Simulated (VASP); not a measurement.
# Ho2Ge (P1) in VASP: single point with PBE

Aim: the single point of Ho2Ge with PBE.

Program: VASP 6.6.1. These are calculated values, not measurements. Logs are shortened: lines on timing, memory, paths and dates and some standing lists are left out, and cuts for length are marked.

## 1. The cell of the first run

The typed cell holds 3 atoms: a = 4.806 Å, b = 4.869 Å, c = 4.788 Å, α = 61.67°, β = 58.68°, γ = 60.13°.

## 2. Single point, PBE

The input, INCAR:

```
PREC = Accurate ; ENCUT = 600
EDIFF = 1E-6 ; ISMEAR = -1
SIGMA = 0.15 ; LREAL = False
LASPH = True ; NELM = 200
ALGO = Normal ; ISIF = 2
LWAVE = False ; LCHARG = False
GGA = PE ; NBANDS = 35
GGA_COMPAT = False ; LMAXMIX = 6
```

The input, KPOINTS:

```
Automatic mesh
0
Gamma
  2 2 2
  0.5 0.5 0.5
```

The input, POSCAR:

```
Ho2Ge
1.0
   -3.4205380000      0.0387770000      3.3753260000
    0.0716360000      3.3991060000      3.4857390000
   -3.4508760000      3.3190320000      0.0084390000
Ge Ho
1 2
Direct
    0.9701980000      0.5598740000      0.5561790000
    1.1602590000      0.9328690000      0.8126490000
    1.5824030000      1.4186770000      1.3288100000
```

Potentials or basis: VASP PAW PBE potentials, release 64 (Ge_d, Ho).

Command:

```sh
> cat potpaw_PBE.64/Ge_d/POTCAR potpaw_PBE.64/Ho/POTCAR > POTCAR
> mpirun -np 1 vasp_std > vasp.out
```

OUTCAR:

```text
PREC = Accurate
   ENCUT = 600
   EDIFF = 1E-6
   ISMEAR = -1
   LREAL = False
   LASPH = True
   NELM = 200
   ISIF = 2
   GGA = PE

 ion  position               nearest neighbor table
   1  0.970  0.560  0.556-   3 2.38   2 2.55   2 2.99   3 3.04   3 3.05   2 3.17   2 3.25
   2  0.160  0.933  0.813-   1 2.55   1 2.99   3 3.13   1 3.17   1 3.25   3 3.28   3 3.36   3 3.36
                             3 3.69   3 3.74
   3  0.582  0.419  0.329-   1 2.38   1 3.04   1 3.05   2 3.13   2 3.28   2 3.36   2 3.36   2 3.69
                             2 3.74

  LATTYP: Found a triclinic cell.
 ALAT       =     4.8476057250
 B/A-ratio  =     1.0211980335
 C/A-ratio  =     0.9913480146
 COS(alpha) =     0.0129786755
 COS(beta)  =     0.4911636035
 COS(gamma) =     0.5398179900

  Lattice vectors:

 A1 = (   3.4921740000,   3.3603290000,   0.1104130000)
 A2 = (   3.5225120000,   0.0800740000,   3.4773000000)
 A3 = (   3.4205380000,  -0.0387770000,  -3.3753260000)

Analysis of symmetry for initial positions (statically):
=====================================================================
 Subroutine PRICEL returns:
 Original cell was already a primitive cell.

 Routine SETGRP: Setting up the symmetry group for a
 triclinic supercell.

 Subroutine GETGRP returns: Found  1 space group operations
 (whereof  1 operations were pure point group operations)
 out of a pool of  2 trial point group operations.

The static configuration has the point symmetry C_1 .

Analysis of symmetry for dynamics (positions and initial velocities):
=====================================================================
 Subroutine PRICEL returns:
 Original cell was already a primitive cell.

 Routine SETGRP: Setting up the symmetry group for a
 triclinic supercell.

 Subroutine GETGRP returns: Found  1 space group operations
 (whereof  1 operations were pure point group operations)
 out of a pool of  2 trial point group operations.

The dynamic configuration has the point symmetry C_1 .

 Subroutine INISYM returns: Found  1 space group operations
 (whereof  1 operations are pure point group operations),
 and found     1 'primitive' translations

----------------------------------------------------------------------------------------

                                     Primitive cell

  volume of cell :      79.4033

  direct lattice vectors                    reciprocal lattice vectors
[... 66 lines left out ...]
   ENCUT  =  600.0 eV  44.10 Ry    6.64 a.u.   9.60  9.73  9.56*2*pi/ulx,y,z
   NELM   =    200;   NELMIN=  2; NELMDL= -5     # of ELM steps
   EDIFF  = 0.1E-05   stopping-criterion for ELM
   LREAL  =      F    real-space projection
   EDIFFG = 0.1E-04   stopping-criterion for IOM
   NSW    =      0    number of steps for IOM
   IBRION =     -1    ionic relax: 0-MD 1-quasi-New 2-CG
   NFREE  =      0    steps in history (QN), initial steepest desc. (CG)
   ISIF   =      2    stress and relaxation
   ISYM   =      2    0-nonsym 1-usesym 2-fastsym
   POTIM  = 0.5000    time-step for ionic-motion
   TEBEG  =    0.0;   TEEND  =   0.0 temperature during run
   PSTRESS=    0.0 pullay stress
   NELECT =      56.0000    total number of electrons
   NUPDOWN=      -1.0000    fix difference up-down
   EMIN   =  10.00;   EMAX   =-10.00  energy-range for DOS
   EFERMI =   0.00;   METHOD = LEGACY
   ISMEAR =    -1;   SIGMA  =   0.15  broadening in eV -4-tet -1-fermi 0-gaus
   EFERMI_NEDOS =   21; number of points for ismear=-14 and -15
   IALGO  =     38    algorithm
   IMIX   =      4    mixing-type and parameters
     AMIX     =   0.40;   BMIX     =  1.00
     AMIX_MAG =   1.60;   BMIX_MAG =  1.00
  volume/ion in A,a.u.               =      26.47       178.61
  Fermi-wavevector in a.u.,A,eV,Ry     =   1.457218  2.753743 28.891772  2.123485
  Thomas-Fermi vector in A             =   2.574045
   LORBIT       =      0    0 simple, 1 ext, 2 COOP (PROOUT), +10 PAW based schemes
   GGA     = PE    functional components
   LHFCALC =     F    Hartree Fock is set to
   AEXX    =    0.0000 exact exchange contribution
   IVDW    =     0    specifies the selected vdW correction
   LEPSILON=     F    determine dielectric tensor
   LRPA    =     F    only Hartree local field effects (RPA)
 non-spin polarized calculation
  energy-cutoff  :      600.00
  volume of cell :       79.40
 maximum number of plane-waves:      2660
 NGX is ok and might be reduce to    40
   NGX = 19   NGY = 19   NGZ = 19

 number of electron      56.0000002 magnetization

 Free energy of the ion-electron system (eV)
  ---------------------------------------------------
  ext. energy  EPLUGINS =         0.00000000
  ---------------------------------------------------
  free energy    TOTEN  =       -13.87629608 eV

  energy without entropy =      -11.78744654  energy(sigma->0) =      -12.83187131

 E-fermi :   3.2998     XC(G=0): -10.2731

 val. band max:        3.2240424986   @ k =   0.2500   0.2500   0.2500
 cond. band min:       3.3253291757   @ k =  -0.2500  -0.2500   0.2500
 fundamental gap:      0.1012866771
 Fermi energy:         3.2997854828

 k-point     1 :       0.2500    0.2500    0.2500
  band No.  band energies     occupation
      1     -43.3794      2.00000
      2     -43.2865      2.00000
      3     -20.6337      2.00000
      4     -20.5042      2.00000
      5     -20.4466      2.00000
      6     -20.4154      2.00000
[... 141 lines left out ...]
     34       5.0739      0.00001
     35       5.9313      0.00000

------------------------ aborting loop because EDIFF is reached ----------------------------------------

  FORCE on cell =-STRESS in cart. coord.  units (eV):
  Direction    XX          YY          ZZ          XY          YZ          ZX
  --------------------------------------------------------------------------------------
  -------------------------------------------------------------------------------------
  Total        5.5449472      4.8712518      7.6298020      4.7567014     -2.4889983     -0.9790915
  in kB      111.8843563     98.2907242    153.9519608     95.9793587    -50.2222956    -19.7558286
  external PRESSURE =     121.3756804 kB  Pullay stress =       0.0000000 kB

 VOLUME and BASIS-vectors are now :
 -----------------------------------------------------------------------------
  energy-cutoff  :      600.00
  volume of cell :       79.40
      direct lattice vectors                 reciprocal lattice vectors
    -3.420538000  0.038777000  3.375326000    -0.145341469 -0.151498181  0.150719850
     0.071636000  3.399106000  3.485739000     0.141083379  0.146328472  0.141292094
    -3.450876000  3.319032000  0.008439000    -0.142789058  0.153203903 -0.146461760

 POSITION                                       TOTAL-FORCE (eV/Angst)
 -----------------------------------------------------------------------------------
     -5.19780      3.78667      5.23100         3.855760      3.840818     -1.301130
     -3.28570      5.87434      3.79952        -1.082997     -1.318538     -1.844917
     -3.09682      2.53704      3.42797        -2.772763     -2.522279      3.146047
 -----------------------------------------------------------------------------------
    total drift:                               -0.000360      0.000389      0.004346

  FREE ENERGIE OF THE ION-ELECTRON SYSTEM (eV)
  ---------------------------------------------------
  free  energy   TOTEN  =       -13.8762960787 eV

  energy  without entropy=      -11.7874465420  energy(sigma->0) =      -12.83187131
```

It took 5.1 min on 1 thread of Intel Xeon 8481C, shared host; peak memory 0.25 GiB.

What came out:

```
Free energy            : -13.8763 eV
Pressure               : 12.1 GPa
Largest force          : 5.596 eV/Å
Band gap on the k mesh : zero (filled and empty bands touch)
```

Forces on the atoms (eV/Å):
```
Ge   3.856  3.841 -1.301
Ho  -1.083 -1.319 -1.845
Ho  -2.773 -2.522  3.146
```

Caveat: the k points lie up to 0.81 Å⁻¹ apart, too coarse for converged energies, forces and pressures; spin-orbit coupling is left out, which moves the levels of the heavy elements; semilocal functionals describe open f shells poorly, which spoils levels, moments and volumes; forces of over 1 eV/Å act on the atoms, so gaps and moduli don't describe the material at rest. Spin polarisation is off, so any magnetic state and its effect on volume and gap are missing.

The gap in the log of VASP goes by the Fermi energy; the results here count the filled bands.